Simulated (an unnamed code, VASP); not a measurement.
One calculation of KB3H8, two programs

File POSCAR:

```
KB3H8
1.0
    3.6250964600     -3.9865268800      0.0000000000
    3.6250964600      3.9865268800      0.0000000000
    0.0000000000      0.0000000000      8.0437591100
K B H
2 6 16
Direct
    0.6654820200      0.3345179800      0.7500000000
    0.3345179800      0.6654820200      0.2500000000
    0.2826579900      0.7173420100      0.6383126600
    0.7173420100      0.2826579900      0.1383126600
    0.7173420100      0.2826579900      0.3616873400
    0.2826579900      0.7173420100      0.8616873400
    0.0911184500      0.9088815500      0.7500000000
    0.9088815500      0.0911184500      0.2500000000
    0.2039774300      0.5147355500      0.5871468300
    0.7960225700      0.4852644500      0.0871468300
    0.5147355500      0.2039774300      0.4128531700
    0.4852644500      0.7960225700      0.9128531700
    0.7960225700      0.4852644500      0.4128531700
    0.2039774300      0.5147355500      0.9128531700
    0.4852644500      0.7960225700      0.5871468300
    0.5147355500      0.2039774300      0.0871468300
    0.1387632700      0.8612367300      0.5738030400
    0.8612367300      0.1387632700      0.0738030400
    0.8612367300      0.1387632700      0.4261969600
    0.1387632700      0.8612367300      0.9261969600
    0.8700952900      0.8508652500      0.7500000000
    0.1299047100      0.1491347500      0.2500000000
    0.8508652500      0.8700952900      0.2500000000
    0.1491347500      0.1299047100      0.7500000000
```

The input INCAR.step1:

```
SYSTEM = KB3H8
PREC = Accurate
ENCUT = 520
ISMEAR = -1
SIGMA = 0.02
LREAL = Auto
LASPH = .TRUE.
NELM = 100
NBANDS = 44
GGA = PE
ALGO = Normal
EDIFF = 1E-4
LWAVE = .TRUE.
LCHARG = .FALSE.
```

Contents of INCAR.step2:

```
SYSTEM = KB3H8
PREC = Accurate
ENCUT = 520
EDIFF = 1E-7
ISMEAR = -1
SIGMA = 0.02
LREAL = Auto
LASPH = .TRUE.
NELM = 100
ALGO = Normal
ISIF = 2
LWAVE = .FALSE.
LCHARG = .FALSE.
METAGGA = R2SCAN
LMIXTAU = .TRUE.
NBANDS = 44
ISTART = 1
```

Contents of KPOINTS:

```
regular mesh
0
G
  4 4 4
  0 0 0
```

Input for the unnamed code:

```yaml
crystal:
  lattice:
    - [3.62509646, -3.98652688, 0.0]
    - [3.62509646, 3.98652688, 0.0]
    - [0.0, 0.0, 8.04375911]
  atoms:
    - { symbol: K, position: [0.66548202, 0.33451798, 0.75] }
    - { symbol: K, position: [0.33451798, 0.66548202, 0.25] }
    - { symbol: B, position: [0.28265799, 0.71734201, 0.63831266] }
    - { symbol: B, position: [0.71734201, 0.28265799, 0.13831266] }
    - { symbol: B, position: [0.71734201, 0.28265799, 0.36168734] }
    - { symbol: B, position: [0.28265799, 0.71734201, 0.86168734] }
    - { symbol: B, position: [0.09111845, 0.90888155, 0.75] }
    - { symbol: B, position: [0.90888155, 0.09111845, 0.25] }
    - { symbol: H, position: [0.20397743, 0.51473555, 0.58714683] }
    - { symbol: H, position: [0.79602257, 0.48526445, 0.08714683] }
    - { symbol: H, position: [0.51473555, 0.20397743, 0.41285317] }
    - { symbol: H, position: [0.48526445, 0.79602257, 0.91285317] }
    - { symbol: H, position: [0.79602257, 0.48526445, 0.41285317] }
    - { symbol: H, position: [0.20397743, 0.51473555, 0.91285317] }
    - { symbol: H, position: [0.48526445, 0.79602257, 0.58714683] }
    - { symbol: H, position: [0.51473555, 0.20397743, 0.08714683] }
    - { symbol: H, position: [0.13876327, 0.86123673, 0.57380304] }
    - { symbol: H, position: [0.86123673, 0.13876327, 0.07380304] }
    - { symbol: H, position: [0.86123673, 0.13876327, 0.42619696] }
    - { symbol: H, position: [0.13876327, 0.86123673, 0.92619696] }
    - { symbol: H, position: [0.87009529, 0.85086525, 0.75] }
    - { symbol: H, position: [0.12990471, 0.14913475, 0.25] }
    - { symbol: H, position: [0.85086525, 0.87009529, 0.25] }
    - { symbol: H, position: [0.14913475, 0.12990471, 0.75] }
  symmetry: { tolerance: 0.0003 }
hamiltonian:
  xc: r2scan
  pseudopotentials: { kind: paw, paw: { folder: soft_1 } }
basis:
  ecutwfc: 500
magnetization:
  spin_polarized: false
scf:
  occupations: { method: fermi_dirac, width: 0.02 }
kpoints:
  mp_grid: { grid: [4, 4, 4], shift: [0, 0, 0] }
  band_path:
    path:
      - [0.0, 0.0, 0.0]
      - [-0.5, 0.5, 0.0]
      - [-0.45672345, 0.54327655, 0.0]
      - [0.45672345, 0.45672345, 0.0]
      - [0.0, 0.0, 0.0]
      - [0.0, 0.0, 0.5]
      - [0.45672345, 0.45672345, 0.5]
      - [-0.45672345, 0.54327655, 0.5]
      - [-0.5, 0.5, 0.5]
      - [-0.5, 0.5, 0.0]
      - [0.0, 0.0, 0.0]
    npoints: 11
output:
  forces: true
  stress: true
  eigenvalues: true
  bader: true
  populations: true
  elf: true
  write_potential: true
  write_density: true
  volumetric_format: npy
  dos:
    e_range: [-12, 8]
    de: 0.05
    projected: { site_lists: { B: [B], H: [H], K: [K] } }
```

Alike in both runs: task single point; functional r2SCAN; k mesh 4 × 4 × 4; occupations fermi-dirac, width 0.02 eV; no spin polarisation.

|  | VASP | unnamed code |
| --- | --- | --- |
| version | VASP 6.6.1 | unnamed code |
| potentials or method | VASP PAW PBE potentials, release 64 (K_sv, B, H) | PAW plane waves |
| plane-wave cutoff (eV) | 520 | 500 |
| valence electrons in the cell | 52 | 52 |

|  | VASP | unnamed code | unnamed code less VASP |
| --- | --- | --- | --- |
| gap on the k mesh at the Fermi level (eV) | 6.23 | 6.22 | -0.004 |
| pressure (GPa) | 0.0 | 0.0 | +0.01 |
| rms of the force components (eV/Å) | 0.014 | 0.002 | -0.0126 |

VASP's potentials were made for PBE, not for r2SCAN. Atom by atom the forces differ by 0.015 eV/Å (rms over components). The functional is the same, so the differences come from potentials, cutoffs and numerics.

Run times:

- unnamed code: 38 s of wall time on 6 threads of an Intel Xeon 6975P-C (Granite Rapids), started by `dft run input.yaml --threads 6 --pin off --max-ram 14336MiB --backend cpu --events-out ev --progress --plain --runs-dir out`.

Each run was timed once on a shared host, so it is rough. A run may also have computed things that aren't shown. The unnamed code was a development build.
